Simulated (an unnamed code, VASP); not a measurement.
One calculation of SrLi2SnS4, two programs

```
Li Sr Sn S
1.0
    -3.30843    3.30843    3.97381
     3.30843   -3.30843    3.97381
     3.30843    3.30843   -3.97381
Li Sr Sn S
2 1 1 4
Direct
  0.25000 0.75000 0.50000
  0.75000 0.25000 0.50000
  0.50000 0.50000 0.00000
  0.00000 0.00000 0.00000
  0.03682 0.03682 0.41523
  0.96318 0.37841 0.00000
  0.62159 0.62159 0.58477
  0.37841 0.96318 0.00000
```

Alike in both runs: task single point; functional r2SCAN; k mesh 4 × 4 × 4; no spin polarisation.

|  | VASP | unnamed code |
| --- | --- | --- |
| version | VASP 6.6.1 | unnamed code |
| potentials or method | VASP PAW PBE potentials, release 64 (Li_sv, Sr_sv, Sn_d, S) | plane waves, PAW |
| plane-wave cutoff (eV) | 520 | 500 |
| occupations | gaussian, width 0.01 eV | fixed |
| valence electrons in the cell | 54 | 54 |

VASP gave:

- gap on the k mesh at the Fermi level (eV): 3.09
- rms of the force components (eV/Å): 0.088

**Question.** What did the unnamed code give for the same quantities?

**Answer.** gap on the k mesh at the Fermi level (eV): 3.08; rms of the force components (eV/Å): 0.094.

VASP's potentials were made for PBE, not for r2SCAN. Atom by atom the forces differ by 0.006 eV/Å (rms over components).

Noted on VASP's run: the cutoff is under 1.25 times that of the potentials, so the pressure is a little rough.

Time and hardware:

|  | VASP | unnamed code |
| --- | --- | --- |
| wall time | not given | 8.2 s |
| run on | 1 core | 2 threads |
| processor | virtual AMD Turin | Arm Neoverse V1 |
| launch command | `mpirun -np 1 vasp_std > vasp.out` | `dft run input.yaml --threads 2 --pin off --max-ram 3686MiB --backend cpu --events-out ev --progress --plain --runs-dir out` |

Each time is that of a single run on a host shared with other jobs, which can slow it. A time includes anything else that the run computed. The unnamed code was a development build.
